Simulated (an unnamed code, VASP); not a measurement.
Given: the input of a run of VASP 6.6.1 on TiAl3.

File INCAR:

```
PREC = Accurate ; ENCUT = 600
EDIFF = 1E-6 ; ISMEAR = -1
SIGMA = 0.05 ; LREAL = False
LASPH = True ; NELM = 100
ALGO = Fast ; ISIF = 3
LWAVE = False ; LCHARG = False
GGA = PS ; IVDW = 12
IBRION = 2 ; NSW = 60
EDIFFG = -0.01
```

Contents of KPOINTS:

```
Automatic mesh
0
Gamma
  10 10 10
```

File POSCAR:

```
TiAl3
1.0
   -1.9111067713      1.9111067713      4.2806687947
    1.9111067713     -1.9111067713      4.2806687947
    1.9111067713      1.9111067713     -4.2806687947
Ti Al
1 3
Direct
    0.0000000000      0.0000000000      0.0000000000
    0.2500000000      0.7500000000      0.5000000000
    0.7500000000      0.2500000000      0.5000000000
    0.5000000000      0.5000000000      0.0000000000
```

Potentials or basis: VASP PAW PBE potentials, release 64 (Ti_sv, Al).

Launch:

```bash
$ cat potpaw_PBE.64/Ti_sv/POTCAR potpaw_PBE.64/Al/POTCAR > POTCAR
$ mpirun -np 1 vasp_std > vasp.out
```

**Question.** Set up the same calculation for the unnamed code. Potentials there: unnamed-code PAW.

**Answer.** As run (the cutoff follows the program's own potentials):

Contents of input.yaml:

```yaml
crystal:
  lattice:
    - [-1.9111067713, 1.9111067713, 4.2806687947]
    - [1.9111067713, -1.9111067713, 4.2806687947]
    - [1.9111067713, 1.9111067713, -4.2806687947]
  atoms:
    - { symbol: Ti, position: [0.0, 0.0, 0.0] }
    - { symbol: Al, position: [0.25, 0.75, 0.5] }
    - { symbol: Al, position: [0.75, 0.25, 0.5] }
    - { symbol: Al, position: [0.5, 0.5, 0.0] }
hamiltonian:
  xc: pbesol
  pseudopotentials: { kind: paw }
  dispersion: d3bj
kpoints:
  mp_grid: { grid: [10, 10, 10] }
scf:
  occupations: { method: fermi_dirac, width: 0.05 }
output:
  forces: true
  stress: true
  eigenvalues: true
relax:
  f_tol: 0.01
  max_steps: 40
  cell: { stress_tol: 0.05 }
```

Potentials or basis: unnamed-code PAW.

Launch:

```bash
$ dft run input.yaml --threads 2 --pin off --max-ram 5632MiB --backend cpu --events-out ev --progress --plain --runs-dir out
```

Both were run:

|  | VASP | unnamed code | unnamed code less VASP |
| --- | --- | --- | --- |
| gap on the k mesh at the Fermi level, each at its own relaxed structure (eV) | none | none | - |
| relaxed volume (Å³/atom) | 15.01 | 14.99 | -0.022 |
| relaxed length of the cell vector where the two differ most in proportion (Å) | 4.991 | 4.989 | -0.0019 |

VASP's potentials were made for PBE, not for PBEsol. A gap of «none» marks a metal or a gap that the smearing closes.

Noted on the unnamed code's run: the plane-wave basis is chosen anew once the cell has moved, so the energies of steps on either side of that aren't comparable.

Cost of the runs:

|  | VASP | unnamed code |
| --- | --- | --- |
| wall time | not given | 18 s |
| run on | 1 core | 2 threads |
| processor | AMD EPYC 9R45 (Zen 5) | Arm Neoverse V1 |
| launch command | `mpirun -np 1 vasp_std > vasp.out` | `dft run input.yaml --threads 2 --pin off --max-ram 5632MiB --backend cpu --events-out ev --progress --plain --runs-dir out` |

Each time is that of a single run on a host shared with other jobs, which can slow it. The unnamed code's time covers its whole relaxation, of 5 steps. The unnamed code was a development build.
